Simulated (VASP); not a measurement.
# MnSi (P2_13) in VASP: single point with PBE

Aim: the single point of MnSi with PBE.

Program: VASP 6.6.1. These are calculated values, not measurements. Logs are shortened: lines on timing, memory, paths and dates and some standing lists are left out, and cuts for length are marked.

**1. The cell of the first run**

It takes space group P2_13 (No. 198, cubic). Conventional cell: a = 4.548 Å, b = 4.548 Å, c = 4.548 Å, α = 90.00°, β = 90.00°, γ = 90.00°. Mn (site symmetry 3) has 7 Si at 2.29 to 2.55 Å and 6 Mn at 2.79 Å within 3.0 Å. Within 3.0 Å of Si (site symmetry 3) lie 7 Mn at 2.29 to 2.55 Å and 6 Si at 2.81 Å.

**2. Single point, PBE, collinear spin, ferromagnetic start**

The input, INCAR:

```
  PREC = Accurate
  ENCUT = 520
  EDIFF = 1E-6
  ISMEAR = 0
  SIGMA = 0.05
  LREAL = F
  LASPH = T
  NELM = 150
  ALGO = Normal
  ISIF = 2
  LWAVE = F
  LCHARG = T
  ISPIN = 2
  MAGMOM = 0.4 0.4 0.4 0.4 0 0 0 0
  LORBIT = 11
  NUPDOWN = 1.6
  LMAXMIX = 4
  GGA = PE
  LELF = T
  LVHAR = T
  NBANDS = 48
```

The input, KPOINTS:

```
Automatic mesh
0
Gamma
  8 8 8
```

The input, POSCAR:

```
MnSi
1.0
    4.5480000000      0.0000000000      0.0000000000
    0.0000000000      4.5480000000      0.0000000000
    0.0000000000      0.0000000000      4.5480000000
Mn Si
4 4
Direct
    0.1359820474      0.1359820474      0.1359820474
    0.3640179526      0.8640179526      0.6359820474
    0.6359820474      0.3640179526      0.8640179526
    0.8640179526      0.6359820474      0.3640179526
    0.8452467742      0.8452467742      0.8452467742
    0.6547532258      0.1547532258      0.3452467742
    0.3452467742      0.6547532258      0.1547532258
    0.1547532258      0.3452467742      0.6547532258
```

Potentials or basis: VASP PAW PBE potentials, release 64 (Mn_pv, Si).

The run is started by

```sh
$ cat potpaw_PBE.64/Mn_pv/POTCAR potpaw_PBE.64/Si/POTCAR > POTCAR
$ mpirun -np 1 vasp_std > vasp.out
```

OUTCAR:

```text
PREC = Accurate
   ENCUT = 520
   EDIFF = 1E-6
   ISMEAR = 0
   LREAL = F
   LASPH = T
   NELM = 150
   ISIF = 2
   ISPIN = 2
   LORBIT = 11
   NUPDOWN = 1.6
   GGA = PE

 ion  position               nearest neighbor table
   1  0.136  0.136  0.136-   5 2.29   6 2.39   7 2.39   8 2.39   7 2.55   8 2.55   6 2.55   3 2.79
                             4 2.79   2 2.79   2 2.79   4 2.79   3 2.79
   2  0.364  0.864  0.636-   6 2.29   5 2.39   7 2.39   8 2.39   7 2.55   8 2.55   5 2.55   1 2.79
                             1 2.79   3 2.79   3 2.79   4 2.79   4 2.79
   3  0.636  0.364  0.864-   7 2.29   6 2.39   5 2.39   8 2.39   8 2.55   6 2.55   5 2.55   1 2.79
                             4 2.79   2 2.79   2 2.79   4 2.79   1 2.79
   4  0.864  0.636  0.364-   8 2.29   6 2.39   7 2.39   5 2.39   6 2.55   5 2.55   7 2.55   1 2.79
                             3 2.79   2 2.79   1 2.79   2 2.79   3 2.79
   5  0.845  0.845  0.845-   1 2.29   2 2.39   3 2.39   4 2.39   3 2.55   4 2.55   2 2.55   6 2.81
                             7 2.81   8 2.81   6 2.81   8 2.81   7 2.81
   6  0.655  0.155  0.345-   2 2.29   1 2.39   3 2.39   4 2.39   3 2.55   4 2.55   1 2.55   8 2.81
                             5 2.81   5 2.81   7 2.81   7 2.81   8 2.81
   7  0.345  0.655  0.155-   3 2.29   2 2.39   1 2.39   4 2.39   4 2.55   2 2.55   1 2.55   8 2.81
                             5 2.81   8 2.81   6 2.81   6 2.81   5 2.81
   8  0.155  0.345  0.655-   4 2.29   2 2.39   3 2.39   1 2.39   2 2.55   1 2.55   3 2.55   7 2.81
                             5 2.81   7 2.81   5 2.81   6 2.81   6 2.81

  LATTYP: Found a simple cubic cell.
 ALAT       =     4.5480000000

  Lattice vectors:

 A1 = (   4.5480000000,   0.0000000000,   0.0000000000)
 A2 = (   0.0000000000,   4.5480000000,   0.0000000000)
 A3 = (   0.0000000000,   0.0000000000,   4.5480000000)

Analysis of symmetry for initial positions (statically):
=====================================================================
 Subroutine PRICEL returns:
 Original cell was already a primitive cell.

 Routine SETGRP: Setting up the symmetry group for a
 simple cubic supercell.

 Subroutine GETGRP returns: Found 12 space group operations
 (whereof  3 operations were pure point group operations)
 out of a pool of 48 trial point group operations.

The static configuration has the point symmetry C_3 .
 The point group associated with its full space group is T   .

Analysis of symmetry for dynamics (positions and initial velocities):
=====================================================================
 Subroutine PRICEL returns:
 Original cell was already a primitive cell.

 Routine SETGRP: Setting up the symmetry group for a
 simple cubic supercell.

 Subroutine GETGRP returns: Found 12 space group operations
 (whereof  3 operations were pure point group operations)
 out of a pool of 48 trial point group operations.

The dynamic configuration has the point symmetry C_3 .
 The point group associated with its full space group is T   .

Analysis of structural, dynamic, and magnetic symmetry:
=====================================================================
 Subroutine PRICEL returns:
 Original cell was already a primitive cell.

 Routine SETGRP: Setting up the symmetry group for a
 simple cubic supercell.

 Subroutine GETGRP returns: Found 12 space group operations
 (whereof  3 operations were pure point group operations)
 out of a pool of 48 trial point group operations.

The overall configuration has the point symmetry C_3 .
 The point group associated with its full space group is T   .

 Subroutine INISYM returns: Found 12 space group operations
 (whereof  3 operations are pure point group operations),
 and found     1 'primitive' translations

----------------------------------------------------------------------------------------

                                     Primitive cell

  volume of cell :      94.0722

  direct lattice vectors                    reciprocal lattice vectors
     4.548000000  0.000000000  0.000000000     0.219876869  0.000000000  0.000000000
     0.000000000  4.548000000  0.000000000     0.000000000  0.219876869  0.000000000
     0.000000000  0.000000000  4.548000000     0.000000000  0.000000000  0.219876869

  length of vectors
     4.548000000  4.548000000  4.548000000     0.219876869  0.219876869  0.219876869

  position of ions in fractional coordinates (direct lattice)
     0.135982047  0.135982047  0.135982047
     0.364017953  0.864017953  0.635982047
[... 81 lines left out ...]
   ISTART =      0    job   : 0-new  1-cont  2-samecut
   ICHARG =      2    charge: 1-file 2-atom 10-const
   ISPIN  =      2    spin polarized calculation?
   LNONCOLLINEAR =      F non collinear calculations
   LSORBIT =      F    spin-orbit coupling
   LASPH  =      T    aspherical Exc in radial PAW
   ENCUT  =  520.0 eV  38.22 Ry    6.18 a.u.   8.46  8.46  8.46*2*pi/ulx,y,z
   NELM   =    150;   NELMIN=  2; NELMDL= -5     # of ELM steps
   EDIFF  = 0.1E-05   stopping-criterion for ELM
   LREAL  =      F    real-space projection
   EDIFFG = 0.1E-04   stopping-criterion for IOM
   NSW    =      0    number of steps for IOM
   IBRION =     -1    ionic relax: 0-MD 1-quasi-New 2-CG
   NFREE  =      0    steps in history (QN), initial steepest desc. (CG)
   ISIF   =      2    stress and relaxation
   ISYM   =      2    0-nonsym 1-usesym 2-fastsym
   POTIM  = 0.5000    time-step for ionic-motion
   TEBEG  =    0.0;   TEEND  =   0.0 temperature during run
   PSTRESS=    0.0 pullay stress
   NELECT =      68.0000    total number of electrons
   NUPDOWN=       1.6000    fix difference up-down
   EMIN   =  10.00;   EMAX   =-10.00  energy-range for DOS
   EFERMI =   0.00;   METHOD = LEGACY
   ISMEAR =     0;   SIGMA  =   0.05  broadening in eV -4-tet -1-fermi 0-gaus
   EFERMI_NEDOS =   21; number of points for ismear=-14 and -15
   IALGO  =     38    algorithm
   IMIX   =      4    mixing-type and parameters
     AMIX     =   0.40;   BMIX     =  1.00
     AMIX_MAG =   1.60;   BMIX_MAG =  1.00
  volume/ion in A,a.u.               =      11.76        79.35
  Fermi-wavevector in a.u.,A,eV,Ry     =   1.469233  2.776448 29.370157  2.158646
  Thomas-Fermi vector in A             =   2.584635
   LORBIT       =     11    0 simple, 1 ext, 2 COOP (PROOUT), +10 PAW based schemes
   GGA     = PE    functional components
   LHFCALC =     F    Hartree Fock is set to
   AEXX    =    0.0000 exact exchange contribution
   IVDW    =     0    specifies the selected vdW correction
   LEPSILON=     F    determine dielectric tensor
   LRPA    =     F    only Hartree local field effects (RPA)
 spin polarized calculation
 Gauss-broadening in eV      SIGMA  =   0.05
  energy-cutoff  :      520.00
  volume of cell :       94.07
 maximum number of plane-waves:      2560
 NGX is ok and might be reduce to    36

 number of electron      68.0000020 magnetization       1.6000002

 Free energy of the ion-electron system (eV)
  ---------------------------------------------------
  ext. energy  EPLUGINS =         0.00000000
  ---------------------------------------------------
  free energy    TOTEN  =       -61.20916788 eV

  energy without entropy =      -61.19938586  energy(sigma->0) =      -61.20427687

 E-fermi :  10.8424     XC(G=0): -12.7241

 val. band max:       10.8265985546   @ k =   0.3750   0.2500   0.2500
 cond. band min:      10.7014737076   @ k =   0.3750   0.3750   0.0000
 fundamental gap:     -0.1251248470
 Fermi energy:        10.6919400012

 spin component 1

 k-point     1 :       0.0000    0.0000    0.0000
  band No.  band energies     occupation
      1     -37.2461      1.00000
      2     -37.2461      1.00000
      3     -37.2461      1.00000
      4     -37.1768      1.00000
      5     -37.1768      1.00000
      6     -37.1730      1.00000
[... 1165 lines left out ...]
     45      15.0095      0.00000
     46      15.7904      0.00000

 [... further k-points ...]

 spin component 2

 k-point     1 :       0.0000    0.0000    0.0000
  band No.  band energies     occupation
      1     -36.7839      1.00000
      2     -36.7839      1.00000
      3     -36.7839      1.00000
      4     -36.7179      1.00000
      5     -36.7179      1.00000
      6     -36.7179      1.00000
[... 1165 lines left out ...]
     45      15.2030      0.00000
     46      15.9280      0.00000

 [... further k-points ...]

 [bands above 46 left out]

------------------------ aborting loop because EDIFF is reached ----------------------------------------

  FORCE on cell =-STRESS in cart. coord.  units (eV):
  Direction    XX          YY          ZZ          XY          YZ          ZX
  --------------------------------------------------------------------------------------
  -------------------------------------------------------------------------------------
  Total       -3.7821854     -3.7821854     -3.7821854      0.0000000     -0.0000000      0.0000000
  in kB      -64.4157438    -64.4157438    -64.4157438      0.0000000     -0.0000000      0.0000000
  external PRESSURE =     -64.4157438 kB  Pullay stress =       0.0000000 kB

 VOLUME and BASIS-vectors are now :
 -----------------------------------------------------------------------------
  energy-cutoff  :      520.00
  volume of cell :       94.07
      direct lattice vectors                 reciprocal lattice vectors
     4.548000000  0.000000000  0.000000000     0.219876869  0.000000000  0.000000000
     0.000000000  4.548000000  0.000000000     0.000000000  0.219876869  0.000000000
     0.000000000  0.000000000  4.548000000     0.000000000  0.000000000  0.219876869

 POSITION                                       TOTAL-FORCE (eV/Angst)
 -----------------------------------------------------------------------------------
      0.61845      0.61845      0.61845         0.007730      0.007730      0.007730
      1.65555      3.92955      2.89245        -0.007730     -0.007730      0.007730
      2.89245      1.65555      3.92955         0.007730     -0.007730     -0.007730
      3.92955      2.89245      1.65555        -0.007730      0.007730     -0.007730
      3.84418      3.84418      3.84418        -0.000642     -0.000642     -0.000642
      2.97782      0.70382      1.57018         0.000642      0.000642     -0.000642
      1.57018      2.97782      0.70382        -0.000642      0.000642      0.000642
      0.70382      1.57018      2.97782         0.000642     -0.000642      0.000642
 -----------------------------------------------------------------------------------
    total drift:                               -0.000001     -0.000001      0.000000

  FREE ENERGIE OF THE ION-ELECTRON SYSTEM (eV)
  ---------------------------------------------------
  free  energy   TOTEN  =       -61.2091678843 eV

  energy  without entropy=      -61.1993858621  energy(sigma->0) =      -61.20427687

 total charge

# of ion       s       p       d       tot
------------------------------------------
    1        0.326   6.369   5.280  11.976
    2        0.326   6.369   5.280  11.976
    3        0.326   6.369   5.280  11.976
    4        0.326   6.369   5.280  11.976
    5        0.743   0.891   0.000   1.634
    6        0.743   0.891   0.000   1.634
    7        0.743   0.891   0.000   1.634
    8        0.743   0.891   0.000   1.634
--------------------------------------------------
tot          4.276  29.042  21.120  54.439

 magnetization (x)

# of ion       s       p       d       tot
------------------------------------------
    1        0.000   0.000   0.437   0.437
    2        0.000   0.000   0.437   0.437
    3        0.000   0.000   0.437   0.437
    4        0.000   0.000   0.437   0.437
    5       -0.006  -0.017   0.000  -0.023
    6       -0.006  -0.017   0.000  -0.023
    7       -0.006  -0.017   0.000  -0.023
    8       -0.006  -0.017   0.000  -0.023
--------------------------------------------------
tot         -0.023  -0.068   1.747   1.655
```

Run time: 4.6 min. Hardware: 1 thread of Intel Xeon 8259CL, shared host; peak memory 0.42 GiB.

Results:

```yaml
Free_energy: -61.2092 eV
Pressure: -6.4 GPa
Largest_force: 0.013 eV/Å
Net_moment: 1.60 μB per cell
Site_moments: Mn +0.44; Si -0.02 μB
Valence_electrons_inside_the_program's_atomic_spheres: Mn 11.98; Si 1.63
```

Forces on the atoms (eV/Å):
```
Mn   0.008  0.008  0.008
Mn  -0.008 -0.008  0.008
Mn   0.008 -0.008 -0.008
Mn  -0.008  0.008 -0.008
Si  -0.001 -0.001 -0.001
Si   0.001  0.001 -0.001
Si  -0.001  0.001  0.001
Si   0.001 -0.001  0.001
```

Caveat: the cell stands under tension; the total moment is fixed, so each spin has its own Fermi level and the state may be an excited one.
